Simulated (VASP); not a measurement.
Wanted: the native input for a VASP 6.6.1 run.

| Item | Value |
| --- | --- |
| Task | single point |
| Functional | PBE |
| Potentials or basis | VASP PAW PBE potentials, release 64 (Ge_d) |
| Cutoff | 500 eV |
| k mesh | 10 × 10 × 10 |
| Occupations | fermi-dirac, width 0.02 eV |
| Spin | no spin polarisation |
| Dipole correction | no |
| Further INCAR settings | ALGO = Normal; EDIFF = 1e-06; NBANDS = 21 |

The structure of Ge lies in POSCAR:

```
Ge
1.0
    0.0000000000      2.8804751510      2.8804751510
    2.8804751510      0.0000000000      2.8804751510
    2.8804751510      2.8804751510      0.0000000000
Ge
2
Direct
   -0.1250000000     -0.1250000000     -0.1250000000
    0.1250000000      0.1250000000      0.1250000000
```

These files were run (other wordings do the same):

INCAR

```
SYSTEM = Ge
  ALGO = Normal
  EDIFF = 1E-6
  ENCUT = 500
  GGA = PE
  GGA_COMPAT = .FALSE.
  ISIF = 2
  ISMEAR = -1
  LASPH = .TRUE.
  LCHARG = .FALSE.
  LREAL = .FALSE.
  LWAVE = .FALSE.
  NBANDS = 21
  NELM = 120
  PREC = Accurate
  SIGMA = 0.02
```

KPOINTS

```
k-points
0
G
  10 10 10
  0 0 0
```

Potentials or basis: VASP PAW PBE potentials, release 64 (Ge_d).

Run with:

```sh
$ cat potpaw_PBE.64/Ge_d/POTCAR > POTCAR
$ mpirun -np 1 vasp_std > vasp.out
```

It gave:

| Property | Result |
| --- | --- |
| Pressure | -0.2 GPa |
| Band gap on the k mesh | zero (filled and empty bands touch) |

Caveat: semilocal functionals underestimate gaps, and a narrow one can read as zero.

It took 76 s on 1 thread of Intel Xeon 8481C (shared host), peak memory 0.18 GiB.
